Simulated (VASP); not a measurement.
# Y (Fd-3m) in VASP: further runs, part 2 of 3

VASP 6.6.1. Earlier steps stand in the parts before.

### 4 Electric field gradients, PBE (volume scaled by 1.02)

Contents of INCAR:

```
PREC     = Accurate       # precision mode
ENCUT    = 520            # plane-wave cutoff, eV
EDIFF    = 1E-8           # SCF threshold, eV
ISMEAR   = -1             # smearing method
SIGMA    = 0.05           # smearing width, eV
LREAL    = F              # projectors in reciprocal space
LASPH    = T              # aspherical terms in the spheres
NELM     = 100            # most SCF steps
ALGO     = Normal         # electronic algorithm
ISIF     = 2              # what is computed and relaxed
LWAVE    = F              # write WAVECAR
LCHARG   = F              # write CHGCAR
GGA      = PE             # functional
LEFG     = T            
NBANDS   = 18             # bands
```

Contents of KPOINTS:

```
regular mesh
0
Gamma
  9 9 9
```

Contents of POSCAR:

```
Y
1.0
    0.0000000000      3.5422739184      3.5422739184
    3.5422739184      0.0000000000      3.5422739184
    3.5422739184      3.5422739184      0.0000000000
Y
2
Direct
    0.0000000000      0.0000000000      0.0000000000
    0.2500000000      0.2500000000      0.2500000000
```

Potentials or basis: VASP PAW PBE potentials, release 64 (Y_sv).

Started as:

```
cat potpaw_PBE.64/Y_sv/POTCAR > POTCAR
mpirun -np 1 vasp_std > vasp.out
```

OUTCAR:

```text
PREC = Accurate
   ENCUT = 520
   EDIFF = 1E-8
   ISMEAR = -1
   LREAL = F
   LASPH = T
   NELM = 100
   ISIF = 2
   GGA = PE

 ion  position               nearest neighbor table
   1  0.000  0.000  0.000-   2 3.07   2 3.07   2 3.07   2 3.07
   2  0.250  0.250  0.250-   1 3.07   1 3.07   1 3.07   1 3.07

  LATTYP: Found a face centered cubic cell.
 ALAT       =     7.0845478368

  Lattice vectors:

 A1 = (   0.0000000000,   3.5422739184,   3.5422739184)
 A2 = (   3.5422739184,   0.0000000000,   3.5422739184)
 A3 = (   3.5422739184,   3.5422739184,   0.0000000000)

Analysis of symmetry for initial positions (statically):
=====================================================================
 Subroutine PRICEL returns:
 Original cell was already a primitive cell.

 Routine SETGRP: Setting up the symmetry group for a
 face centered cubic supercell.

 Subroutine GETGRP returns: Found 48 space group operations
 (whereof 24 operations were pure point group operations)
 out of a pool of 48 trial point group operations.

The static configuration has the point symmetry T_d .
 The point group associated with its full space group is O_h .

Analysis of symmetry for dynamics (positions and initial velocities):
=====================================================================
 Subroutine PRICEL returns:
 Original cell was already a primitive cell.

 Routine SETGRP: Setting up the symmetry group for a
 face centered cubic supercell.

 Subroutine GETGRP returns: Found 48 space group operations
 (whereof 24 operations were pure point group operations)
 out of a pool of 48 trial point group operations.

The dynamic configuration has the point symmetry T_d .
 The point group associated with its full space group is O_h .

 Subroutine INISYM returns: Found 48 space group operations
 (whereof 24 operations are pure point group operations),
 and found     1 'primitive' translations

----------------------------------------------------------------------------------------

                                     Primitive cell

  volume of cell :      88.8948

  direct lattice vectors                    reciprocal lattice vectors
     0.000000000  3.542273918  3.542273918    -0.141152269  0.141152269  0.141152269
     3.542273918  0.000000000  3.542273918     0.141152269 -0.141152269  0.141152269
     3.542273918  3.542273918  0.000000000     0.141152269  0.141152269 -0.141152269

  length of vectors
     5.009531817  5.009531817  5.009531817     0.244482901  0.244482901  0.244482901

  position of ions in fractional coordinates (direct lattice)
     0.000000000  0.000000000  0.000000000
     0.250000000  0.250000000  0.250000000

  ion indices of the primitive-cell ions
   primitive index   ion index
                 1           1
                 2           2

[... 70 lines left out ...]
   NELM   =    100;   NELMIN=  2; NELMDL= -5     # of ELM steps
   EDIFF  = 0.1E-07   stopping-criterion for ELM
   LREAL  =      F    real-space projection
   EDIFFG = 0.1E-06   stopping-criterion for IOM
   NSW    =      0    number of steps for IOM
   IBRION =     -1    ionic relax: 0-MD 1-quasi-New 2-CG
   NFREE  =      0    steps in history (QN), initial steepest desc. (CG)
   ISIF   =      2    stress and relaxation
   ISYM   =      2    0-nonsym 1-usesym 2-fastsym
   POTIM  = 0.5000    time-step for ionic-motion
   TEBEG  =    0.0;   TEEND  =   0.0 temperature during run
   PSTRESS=    0.0 pullay stress
   NELECT =      22.0000    total number of electrons
   NUPDOWN=      -1.0000    fix difference up-down
   EMIN   =  10.00;   EMAX   =-10.00  energy-range for DOS
   EFERMI =   0.00;   METHOD = LEGACY
   ISMEAR =    -1;   SIGMA  =   0.05  broadening in eV -4-tet -1-fermi 0-gaus
   EFERMI_NEDOS =   21; number of points for ismear=-14 and -15
   IALGO  =     38    algorithm
   IMIX   =      4    mixing-type and parameters
     AMIX     =   0.40;   BMIX     =  1.00
     AMIX_MAG =   1.60;   BMIX_MAG =  1.00
  volume/ion in A,a.u.               =      44.45       299.95
  Fermi-wavevector in a.u.,A,eV,Ry     =   1.027835  1.942327 14.373816  1.056446
  Thomas-Fermi vector in A             =   2.161801
   LORBIT       =      0    0 simple, 1 ext, 2 COOP (PROOUT), +10 PAW based schemes
   GGA     = PE    functional components
   LHFCALC =     F    Hartree Fock is set to
   AEXX    =    0.0000 exact exchange contribution
   IVDW    =     0    specifies the selected vdW correction
   LEPSILON=     F    determine dielectric tensor
   LRPA    =     F    only Hartree local field effects (RPA)
 non-spin polarized calculation
  energy-cutoff  :      520.00
  volume of cell :       88.89
 maximum number of plane-waves:      2421
 NGX is ok and might be reduce to    40
   NGX = 19   NGY = 19   NGZ = 19

 number of electron      22.0000000 magnetization

 Free energy of the ion-electron system (eV)
  ---------------------------------------------------
  ext. energy  EPLUGINS =         0.00000000
  ---------------------------------------------------
  free energy    TOTEN  =        -8.92641051 eV

  energy without entropy =       -8.89473911  energy(sigma->0) =       -8.91057481

 E-fermi :   1.2899     XC(G=0):  -8.1197

 val. band max:        1.2857334762   @ k =  -0.3333   0.1111   0.0000
 cond. band min:       1.3178375453   @ k =  -0.3333   0.4444   0.2222
 fundamental gap:      0.0321040692
 Fermi energy:         1.2898845631

 k-point     1 :       0.0000    0.0000    0.0000
  band No.  band energies     occupation
      1     -42.0470      2.00000
      2     -41.7888      2.00000
      3     -22.2286      2.00000
      4     -22.2286      2.00000
      5     -22.2286      2.00000
      6     -21.6597      2.00000
[... 481 lines left out ...]
      5     -22.0018      2.00000
      6     -21.9041      2.00000
[... 10 lines left out ...]
     17       4.2323      0.00000
     18       4.2323      0.00000

 [... further k-points ...]
[... 5 lines left out ...]
  --------------------------------------------------------------------------------------
  -------------------------------------------------------------------------------------
  Total       -0.0851212     -0.0851212     -0.0851212      0.0000000      0.0000000     -0.0000000
  in kB       -1.5341641     -1.5341641     -1.5341641      0.0000000      0.0000000     -0.0000000
  external PRESSURE =      -1.5341641 kB  Pullay stress =       0.0000000 kB

 VOLUME and BASIS-vectors are now :
 -----------------------------------------------------------------------------
  energy-cutoff  :      520.00
  volume of cell :       88.89
      direct lattice vectors                 reciprocal lattice vectors
     0.000000000  3.542273918  3.542273918    -0.141152269  0.141152269  0.141152269
     3.542273918  0.000000000  3.542273918     0.141152269 -0.141152269  0.141152269
     3.542273918  3.542273918  0.000000000     0.141152269  0.141152269 -0.141152269

 POSITION                                       TOTAL-FORCE (eV/Angst)
 -----------------------------------------------------------------------------------
      0.00000      0.00000      0.00000         0.000000      0.000000      0.000000
      1.77114      1.77114      1.77114        -0.000000     -0.000000     -0.000000
 -----------------------------------------------------------------------------------
    total drift:                               -0.000000      0.000000      0.000000

  FREE ENERGIE OF THE ION-ELECTRON SYSTEM (eV)
  ---------------------------------------------------
  free  energy   TOTEN  =        -8.9264105083 eV

  energy  without entropy=       -8.8947391086  energy(sigma->0) =       -8.91057481

 Electric field gradients (V/A^2)
---------------------------------------------------------------------
 ion       V_xx      V_yy      V_zz      V_xy      V_xz      V_yz
---------------------------------------------------------------------
   1       0.000     0.000     0.000     0.000     0.000     0.000
   2      -0.000     0.000     0.000     0.000     0.000     0.000
---------------------------------------------------------------------

 Electric field gradients after diagonalization (V/A^2)
 (convention: |V_zz| > |V_xx| > |V_yy|)
----------------------------------------------------------------------
 ion       V_xx      V_yy      V_zz     asymmetry (V_yy - V_xx)/ V_zz
----------------------------------------------------------------------
   1      -0.000    -0.000     0.000       0.000
   2      -0.000    -0.000     0.000       0.000
----------------------------------------------------------------------

           NMR quadrupolar parameters

 Cq : quadrupolar parameter    Cq=e*Q*V_zz/h
 eta: asymmetry parameters     (V_yy - V_xx)/ V_zz
 Q  : nuclear electric quadrupole moment in mb (millibarn)
----------------------------------------------------------------------
 ion       Cq(MHz)       eta       Q (mb)
----------------------------------------------------------------------
   1       0.000       0.000       1.000
   2       0.000       0.000       1.000
----------------------------------------------------------------------
```

Run time: 63 s. Hardware: 1 thread of Intel Xeon Platinum 8375C at 2.90GHz (Ice Lake), shared host; peak memory 0.27 GiB.

What came out:

* Free energy: -8.9264 eV
* Pressure: -0.2 GPa
* Band gap on the k mesh: zero (band 11 reaches 1.69 eV, above the bottom of band 12 at 1.11 eV)

Caveat: without QUAD_EFG the Cq values of the log hold for a quadrupole moment of 1 mb, not for the nuclei.

### 5 Electric field gradients, PBE (volume scaled by 1.06)

Contents of INCAR:

```
SYSTEM = Y
PREC = Accurate
ENCUT = 520
EDIFF = 1E-8
ISMEAR = -1
SIGMA = 0.05
LREAL = .False.
LASPH = .True.
NELM = 80
ALGO = Normal
ISIF = 2
LWAVE = .False.
LCHARG = .False.
GGA = PE
LEFG = .True.
NBANDS = 18
```

Contents of KPOINTS:

```
regular mesh
0
Gamma
  9 9 9
  0 0 0
```

Contents of POSCAR:

```
Y
1.0
    0.0000000000      3.5879857204      3.5879857204
    3.5879857204      0.0000000000      3.5879857204
    3.5879857204      3.5879857204      0.0000000000
Y
2
Direct
    0.0000000000      0.0000000000      0.0000000000
    0.2500000000      0.2500000000      0.2500000000
```

Potentials or basis: VASP PAW PBE potentials, release 64 (Y_sv).

Started as:

```
cat potpaw_PBE.64/Y_sv/POTCAR > POTCAR
mpirun -np 1 vasp_std > vasp.out
```

OUTCAR:

```text
SYSTEM = Y
   PREC = Accurate
   ENCUT = 520
   EDIFF = 1E-8
   ISMEAR = -1
   LREAL = .False.
   LASPH = .True.
   NELM = 80
   ISIF = 2
   GGA = PE

 ion  position               nearest neighbor table
   1  0.000  0.000  0.000-   2 3.11   2 3.11   2 3.11   2 3.11
   2  0.250  0.250  0.250-   1 3.11   1 3.11   1 3.11   1 3.11

  LATTYP: Found a face centered cubic cell.
 ALAT       =     7.1759714408

  Lattice vectors:

 A1 = (   0.0000000000,   3.5879857204,   3.5879857204)
[... 719 lines left out ...]
  ---------------------------------------------------
  free  energy   TOTEN  =        -8.9196596996 eV

  energy  without entropy=       -8.8836634953  energy(sigma->0) =       -8.90166160

 Electric field gradients (V/A^2)
---------------------------------------------------------------------
 ion       V_xx      V_yy      V_zz      V_xy      V_xz      V_yz
---------------------------------------------------------------------
   1       0.000     0.000    -0.000     0.000     0.000     0.000
   2       0.000    -0.000    -0.000     0.000     0.000     0.000
---------------------------------------------------------------------

 Electric field gradients after diagonalization (V/A^2)
 (convention: |V_zz| > |V_xx| > |V_yy|)
----------------------------------------------------------------------
 ion       V_xx      V_yy      V_zz     asymmetry (V_yy - V_xx)/ V_zz
----------------------------------------------------------------------
   1      -0.000    -0.000     0.000       0.000
   2      -0.000    -0.000     0.000       0.000
----------------------------------------------------------------------

           NMR quadrupolar parameters

 Cq : quadrupolar parameter    Cq=e*Q*V_zz/h
 eta: asymmetry parameters     (V_yy - V_xx)/ V_zz
 Q  : nuclear electric quadrupole moment in mb (millibarn)
----------------------------------------------------------------------
 ion       Cq(MHz)       eta       Q (mb)
----------------------------------------------------------------------
   1       0.000       0.000       1.000
   2       0.000       0.000       1.000
----------------------------------------------------------------------
```

stdout:

```text
POSCAR found type information on POSCAR Y
 POSCAR found :  1 types and       2 ions
 scaLAPACK will be used
 LDA part: xc-table for (Slater+PW92), standard interpolation
 POSCAR, INCAR and KPOINTS ok, starting setup
 FFT: planning ... GRIDC
 FFT: planning ... GRID_SOFT
 FFT: planning ... GRID
 WAVECAR not read
 entering main loop
ion   1

ion   2
```

Run time: 60 s. Hardware: 1 thread of Intel Xeon Platinum 8375C at 2.90GHz (Ice Lake), shared host; peak memory 0.27 GiB.

Results:

| Quantity | Value |
| --- | --- |
| Free energy | -8.9197 eV |
| Pressure | -0.5 GPa |
| Band gap on the k mesh | zero (band 11 reaches 1.56 eV, above the bottom of band 12 at 0.89 eV) |

Caveat: without QUAD_EFG the Cq values of the log hold for a quadrupole moment of 1 mb, not for the nuclei.

[end of part 2 of 3]
